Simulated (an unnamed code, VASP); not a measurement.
# One calculation of SnO2, two programs

```
CELL_PARAMETERS angstrom
2.74505 -2.90413 0.00000
2.74505 2.90413 0.00000
-2.30382 0.00000 5.12831
ATOMIC_POSITIONS crystal
Sn 0.42518 0.57482 0.25000
Sn 0.57482 0.42518 0.75000
O 0.82745 0.58807 0.09090
O 0.17255 0.41193 0.90910
O 0.41193 0.17255 0.40910
O 0.58807 0.82745 0.59090
```

Alike in both runs: task relaxation of cell and atoms; functional PBE; k mesh 4 × 4 × 4; occupations gaussian, width 0.1 eV; no spin polarisation.

|  | VASP | unnamed code |
| --- | --- | --- |
| version | VASP 6.6.1 | unnamed code |
| potentials or method | VASP PAW PBE potentials, release 64 (Sn_d, O) | scalar-relativistic, plane waves, PAW |
| plane-wave cutoff (eV) | 600 | 420 |
| valence electrons in the cell | 52 | 52 |

```tsv
	VASP	unnamed code	unnamed code less VASP
gap on the k mesh at the Fermi level, each at its own relaxed structure (eV)	1.28	1.32	+0.046
relaxed volume (Å³/atom)	14.22	14.18	-0.035
relaxed length of the cell vector where the two differ most in proportion (Å)	5.921	5.916	-0.0049
```

Time and hardware:

- unnamed code: 63 s of wall time on 1 thread of an Intel Xeon at 2.5 GHz (Skylake/Cascade Lake), started by `dft run input.yaml --threads 1 --pin off --max-ram 2560MiB --backend cpu --events-out ev --progress --plain --runs-dir out`.

Each run was timed once on a shared host, so it is rough. The unnamed code's time covers its whole relaxation, of 8 steps. The unnamed code was a development build.
